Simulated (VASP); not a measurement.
# Sb (Pm-3n) in VASP: notebook, part 2 of 2

VASP 6.6.1. The steps go on from the part before.

### 3 Relaxation of cell and atoms, revPBE

This run uses another cell than the first one, of 27.18 Å³/atom.

File INCAR:

```
PREC = Accurate
ENCUT = 500
EDIFF = 1E-7
ISMEAR = -1
SIGMA = 0.1
LREAL = False
LASPH = True
NELM = 120
ALGO = Normal
ISIF = 3
LWAVE = False
LCHARG = False
GGA = RE
IBRION = 2
NSW = 80
EDIFFG = -0.01
GGA_COMPAT = False
NELMIN = 4
```

File KPOINTS:

```
regular mesh
0
Gamma
  4 4 4
```

File POSCAR:

```
Sb
1.0
    6.0135035706      0.0000000000      0.0000000000
    0.0000000000      6.0135035706      0.0000000000
    0.0000000000      0.0000000000      6.0135035706
Sb
8
Direct
    0.0000000000      0.0000000000      0.0000000000
    0.5000000000      0.5000000000      0.5000000000
    0.2500000000      0.0000000000      0.5000000000
    0.7500000000      0.0000000000      0.5000000000
    0.5000000000      0.2500000000      0.0000000000
    0.5000000000      0.7500000000      0.0000000000
    0.0000000000      0.5000000000      0.2500000000
    0.0000000000      0.5000000000      0.7500000000
```

Potentials or basis: VASP PAW PBE potentials, release 64 (Sb).

Started as:

```
$ cat potpaw_PBE.64/Sb/POTCAR > POTCAR
$ mpirun -np 1 vasp_std > vasp.out
```

OUTCAR:

```text
PREC = Accurate
   ENCUT = 500
   EDIFF = 1E-7
   ISMEAR = -1
   LREAL = False
   LASPH = True
   NELM = 120
   ISIF = 3
   GGA = RE
   IBRION = 2
   NSW = 80
   EDIFFG = -0.01
   NELMIN = 4

 ion  position               nearest neighbor table
   1  0.000  0.000  0.000-   3 3.36   4 3.36   5 3.36   6 3.36   7 3.36   8 3.36   3 3.36   4 3.36
                             7 3.36   8 3.36   5 3.36   6 3.36
   2  0.500  0.500  0.500-   3 3.36   4 3.36   5 3.36   6 3.36   7 3.36   8 3.36   5 3.36   6 3.36
                             3 3.36   4 3.36   7 3.36   8 3.36
   3  0.250  0.000  0.500-   4 3.01   4 3.01   1 3.36   1 3.36   2 3.36   2 3.36   8 3.68   5 3.68
                             5 3.68   6 3.68   6 3.68   7 3.68   8 3.68   7 3.68
   4  0.750  0.000  0.500-   3 3.01   3 3.01   1 3.36   1 3.36   2 3.36   2 3.36   8 3.68   5 3.68
                             5 3.68   6 3.68   6 3.68   7 3.68   8 3.68   7 3.68
   5  0.500  0.250  0.000-   6 3.01   6 3.01   1 3.36   2 3.36   2 3.36   1 3.36   8 3.68   4 3.68
                             3 3.68   4 3.68   3 3.68   7 3.68   7 3.68   8 3.68
   6  0.500  0.750  0.000-   5 3.01   5 3.01   1 3.36   2 3.36   2 3.36   1 3.36   8 3.68   4 3.68
                             3 3.68   4 3.68   3 3.68   7 3.68   7 3.68   8 3.68
   7  0.000  0.500  0.250-   8 3.01   8 3.01   1 3.36   2 3.36   1 3.36   2 3.36   3 3.68   4 3.68
                             5 3.68   3 3.68   4 3.68   6 3.68   5 3.68   6 3.68
   8  0.000  0.500  0.750-   7 3.01   7 3.01   1 3.36   2 3.36   1 3.36   2 3.36   3 3.68   4 3.68
                             5 3.68   3 3.68   4 3.68   6 3.68   5 3.68   6 3.68

  LATTYP: Found a simple cubic cell.
 ALAT       =     6.0135035706

  Lattice vectors:

 A1 = (   6.0135035706,   0.0000000000,   0.0000000000)
 A2 = (   0.0000000000,   6.0135035706,   0.0000000000)
 A3 = (   0.0000000000,   0.0000000000,   6.0135035706)

Analysis of symmetry for initial positions (statically):
=====================================================================
 Subroutine PRICEL returns:
 Original cell was already a primitive cell.

 Routine SETGRP: Setting up the symmetry group for a
 simple cubic supercell.

 Subroutine GETGRP returns: Found 48 space group operations
 (whereof 24 operations were pure point group operations)
 out of a pool of 48 trial point group operations.

The static configuration has the point symmetry T_h .
 The point group associated with its full space group is O_h .

Analysis of symmetry for dynamics (positions and initial velocities):
=====================================================================
 Subroutine PRICEL returns:
 Original cell was already a primitive cell.

 Routine SETGRP: Setting up the symmetry group for a
 simple cubic supercell.

 Subroutine GETGRP returns: Found 48 space group operations
 (whereof 24 operations were pure point group operations)
 out of a pool of 48 trial point group operations.

The dynamic configuration has the point symmetry T_h .
 The point group associated with its full space group is O_h .

 Subroutine INISYM returns: Found 48 space group operations
 (whereof 24 operations are pure point group operations),
 and found     1 'primitive' translations

----------------------------------------------------------------------------------------

                                     Primitive cell

  volume of cell :     217.4617

  direct lattice vectors                    reciprocal lattice vectors
     6.013503571  0.000000000  0.000000000     0.166292410  0.000000000  0.000000000
     0.000000000  6.013503571  0.000000000     0.000000000  0.166292410  0.000000000
     0.000000000  0.000000000  6.013503571     0.000000000  0.000000000  0.166292410

  length of vectors
     6.013503571  6.013503571  6.013503571     0.166292410  0.166292410  0.166292410

  position of ions in fractional coordinates (direct lattice)
     0.000000000  0.000000000  0.000000000
[... 35 lines left out ...]
     0.041573102  0.041573102  0.041573102

  Shift w.r.t. Gamma in fractional coordinates (k-lattice)
     0.000000000  0.000000000  0.000000000

 Subroutine IBZKPT returns following result:
 ===========================================

 Found     10 irreducible k-points:

 Following reciprocal coordinates:
            Coordinates               Weight
  0.000000  0.000000  0.000000      1.000000
  0.250000  0.000000  0.000000      6.000000
  0.500000  0.000000  0.000000      3.000000
  0.250000  0.250000  0.000000     12.000000
  0.500000  0.250000  0.000000     12.000000
  0.500000  0.500000  0.000000      3.000000
  0.250000  0.250000  0.250000      8.000000
  0.500000  0.250000  0.250000     12.000000
  0.500000  0.500000  0.250000      6.000000
  0.500000  0.500000  0.500000      1.000000
   k-points           NKPTS =     10   k-points in BZ     NKDIM =     10   number of bands    NBANDS=     25
   number of dos      NEDOS =    301   number of ions     NIONS =      8
   total plane-waves  NPLWV = 110592
   dimension x,y,z NGX =    48 NGY =   48 NGZ =   48
   dimension x,y,z NGXF=    96 NGYF=   96 NGZF=   96
   ions per type =               8
   NGX,Y,Z   is equivalent  to a cutoff of  13.27, 13.27, 13.27 a.u.
   NGXF,Y,Z  is equivalent  to a cutoff of  26.54, 26.54, 26.54 a.u.
 SYSTEM =  unknown system
   PREC   = accura    normal or accurate (medium, high low for compatibility)
   ISTART =      0    job   : 0-new  1-cont  2-samecut
   ICHARG =      2    charge: 1-file 2-atom 10-const
   ISPIN  =      1    spin polarized calculation?
   LNONCOLLINEAR =      F non collinear calculations
   LSORBIT =      F    spin-orbit coupling
   LASPH  =      T    aspherical Exc in radial PAW
   ENCUT  =  500.0 eV  36.75 Ry    6.06 a.u.  10.96 10.96 10.96*2*pi/ulx,y,z
   NELM   =    120;   NELMIN=  4; NELMDL= -5     # of ELM steps
   EDIFF  = 0.1E-06   stopping-criterion for ELM
   LREAL  =      F    real-space projection
   EDIFFG = -.1E-01   stopping-criterion for IOM
   NSW    =     80    number of steps for IOM
   IBRION =      2    ionic relax: 0-MD 1-quasi-New 2-CG
   NFREE  =      1    steps in history (QN), initial steepest desc. (CG)
   ISIF   =      3    stress and relaxation
   ISYM   =      2    0-nonsym 1-usesym 2-fastsym
   POTIM  = 0.5000    time-step for ionic-motion
   TEBEG  =    0.0;   TEEND  =   0.0 temperature during run
   PSTRESS=    0.0 pullay stress
   NELECT =      40.0000    total number of electrons
   NUPDOWN=      -1.0000    fix difference up-down
   EMIN   =  10.00;   EMAX   =-10.00  energy-range for DOS
   EFERMI =   0.00;   METHOD = LEGACY
   ISMEAR =    -1;   SIGMA  =   0.10  broadening in eV -4-tet -1-fermi 0-gaus
   EFERMI_NEDOS =   21; number of points for ismear=-14 and -15
   IALGO  =     38    algorithm
   IMIX   =      4    mixing-type and parameters
     AMIX     =   0.40;   BMIX     =  1.00
     AMIX_MAG =   1.60;   BMIX_MAG =  1.00
  volume/ion in A,a.u.               =      27.18       183.44
  Fermi-wavevector in a.u.,A,eV,Ry     =   0.931038  1.759406 11.793954  0.866831
  Thomas-Fermi vector in A             =   2.057489
   LORBIT       =      0    0 simple, 1 ext, 2 COOP (PROOUT), +10 PAW based schemes
   GGA     = RE    functional components
   LHFCALC =     F    Hartree Fock is set to
   AEXX    =    0.0000 exact exchange contribution
   IVDW    =     0    specifies the selected vdW correction
   LEPSILON=     F    determine dielectric tensor
   LRPA    =     F    only Hartree local field effects (RPA)
 conjugate gradient relaxation of ions
 non-spin polarized calculation
  energy-cutoff  :      500.00
  volume of cell :      217.46
 maximum number of plane-waves:      5552
 NGX is ok and might be reduce to    48

--------------------------------------- Ionic step        1  -------------------------------------------

 number of electron      40.0000005 magnetization

 Free energy of the ion-electron system (eV)
  ---------------------------------------------------
  ext. energy  EPLUGINS =         0.00000000
  ---------------------------------------------------
  free energy    TOTEN  =       -27.43503263 eV

  energy without entropy =      -27.17411363  energy(sigma->0) =      -27.30457313

 E-fermi :   8.4974     XC(G=0): -10.1569

 val. band max:        8.4212601222   @ k =   0.2500   0.2500   0.0000
 cond. band min:       8.5356330587   @ k =   0.2500   0.0000   0.0000
 fundamental gap:      0.1143729365
 Fermi energy:         8.4974256268

 k-point     1 :       0.0000    0.0000    0.0000
  band No.  band energies     occupation
      1      -4.4230      2.00000
      2      -1.4060      2.00000
      3      -1.4060      2.00000
      4      -1.1169      2.00000
      5       0.4156      2.00000
      6       0.4156      2.00000
[... 352 lines left out ...]
--------------------------------------- Ionic step        3  -------------------------------------------

 number of electron      39.9999995 magnetization

 Free energy of the ion-electron system (eV)
  ---------------------------------------------------
  ext. energy  EPLUGINS =         0.00000000
  ---------------------------------------------------
  free energy    TOTEN  =       -27.51207561 eV

  energy without entropy =      -27.25155189  energy(sigma->0) =      -27.38181375

 E-fermi :   7.9398     XC(G=0):  -9.9617

 val. band max:        7.8893837150   @ k =   0.2500   0.2500   0.0000
 cond. band min:       8.0002948188   @ k =   0.5000   0.5000   0.5000
 fundamental gap:      0.1109111038
 Fermi energy:         7.9398193417

 k-point     1 :       0.0000    0.0000    0.0000
  band No.  band energies     occupation
      1      -4.6499      2.00000
      2      -1.8286      2.00000
      3      -1.8286      2.00000
      4      -1.5392      2.00000
      5      -0.0617      2.00000
      6      -0.0617      2.00000
[... 304 lines left out ...]
  FREE ENERGIE OF THE ION-ELECTRON SYSTEM (eV)
  ---------------------------------------------------
  free  energy   TOTEN  =       -27.5120756128 eV

  energy  without entropy=      -27.2515518938  energy(sigma->0) =      -27.38181375

 reached required accuracy - stopping structural energy minimisation
```

Wall time 3.1 min (1 thread of Intel Xeon 8481C, shared host); peak memory 0.33 GiB.

What came out:

```
Free energy                           : -27.5121 eV
Relaxed volume                        : 28.42 Å³/atom
Relaxed cell                          : a = 6.103 Å, b = 6.103 Å, c = 6.103 Å, α = 90.00°, β = 90.00°, γ = 90.00°
Space group after relaxing (to 0.1 Å) : Pm-3n (No. 223)
Energy gained by relaxing             : 9.6 meV/atom
Ionic steps                           : 3
Pressure after relaxing               : 0.0 GPa
Band gap on the k mesh                : zero (bands 20 and 21 overlap by 0.16 eV)
```

Step by step:
```csv
step,energy change (eV),largest force (eV/Å),pressure (GPa),volume (Å³)
1,0.0000,0.0000,2.61,217.46
2,-0.0639,0.0000,-0.95,231.69
3,-0.0770,0.0000,0.01,227.33
```

Final structure:
```cif
data_structure
_symmetry_space_group_name_H-M 'P 1'
_symmetry_Int_Tables_number 1
_cell_length_a 6.1032
_cell_length_b 6.1032
_cell_length_c 6.1032
_cell_angle_alpha 90.000
_cell_angle_beta 90.000
_cell_angle_gamma 90.000
_cell_volume 227.33
loop_
_atom_site_label
_atom_site_type_symbol
_atom_site_fract_x
_atom_site_fract_y
_atom_site_fract_z
_atom_site_occupancy
Sb1 Sb 0.00000 0.00000 0.00000 1
Sb2 Sb 0.50000 0.50000 0.50000 1
Sb3 Sb 0.25000 0.00000 0.50000 1
Sb4 Sb 0.75000 0.00000 0.50000 1
Sb5 Sb 0.50000 0.25000 0.00000 1
Sb6 Sb 0.50000 0.75000 0.00000 1
Sb7 Sb 0.00000 0.50000 0.25000 1
Sb8 Sb 0.00000 0.50000 0.75000 1
```

Caveat: the highest band is partly filled, so the run has too few bands; the PAW data sets were made with another functional, which shifts forces and pressure a little; spin-orbit coupling is left out, which moves the levels of the heavy elements.

The gap in the log of VASP goes by the Fermi energy; the results here count the filled bands.